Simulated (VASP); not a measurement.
Wanted: the native input for a VASP 6.6.1 run.

```
Task                   : single point
Functional             : PBE
Potentials or basis    : VASP PAW PBE potentials, release 64 (Ni, H, Cl)
Cutoff                 : 520 eV
k mesh                 : 8 × 6 × 4
Occupations            : gaussian, width 0.2 eV
Spin                   : no spin polarisation
Dipole correction      : no
Further INCAR settings : ALGO = Normal; EDIFF = 1e-06; NBANDS = 29
```

The structure of NiH2Cl lies in POSCAR:

```
NiH2Cl
1.0
   -1.5446535359      2.6754184043      0.0000000000
    0.0000000000      0.0000000000      4.5312963659
    4.6339606077      2.6754184043      0.0000000000
Ni H Cl
2 4 2
Direct
    0.5000000000      1.0000000000      0.5000000000
    0.0000000000      0.0000000000      0.0000000000
    0.5000000000      1.0000000000      0.1666666667
    0.0000000000      1.0000000000      0.6666666667
    0.0000000000      1.0000000000      0.3333333333
    0.5000000000      1.0000000000      0.8333333333
    0.5000000000      0.5000000000      0.5000000000
    1.0000000000      0.5000000000      0.0000000000
```

These files were run (other wordings do the same):

INCAR

```
SYSTEM = NiH2Cl
PREC = Accurate
ENCUT = 520
EDIFF = 1E-6
ISMEAR = 0
SIGMA = 0.2
LREAL = .False.
LASPH = .True.
NELM = 100
ALGO = Normal
ISIF = 2
LWAVE = .False.
LCHARG = .False.
GGA = PE
NBANDS = 29
```

KPOINTS

```
Automatic mesh
0
Gamma
  8 6 4
  0 0 0
```

Potentials or basis: VASP PAW PBE potentials, release 64 (Ni, H, Cl).

Command:

```sh
$ cat potpaw_PBE.64/Ni/POTCAR potpaw_PBE.64/H/POTCAR potpaw_PBE.64/Cl/POTCAR > POTCAR
$ mpirun -np 1 vasp_std > vasp.out
```

Results of the run:

* Pressure: -0.2 GPa
* Largest force: 0.013 eV/Å
* Band gap on the k mesh: zero (bands 19 and 20 overlap by 2.86 eV)

Caveat: the run has no spin polarisation.

Run time: 3.4 min on 1 thread of Intel Xeon 8259CL, with other jobs on the host, peak memory 0.25 GiB.
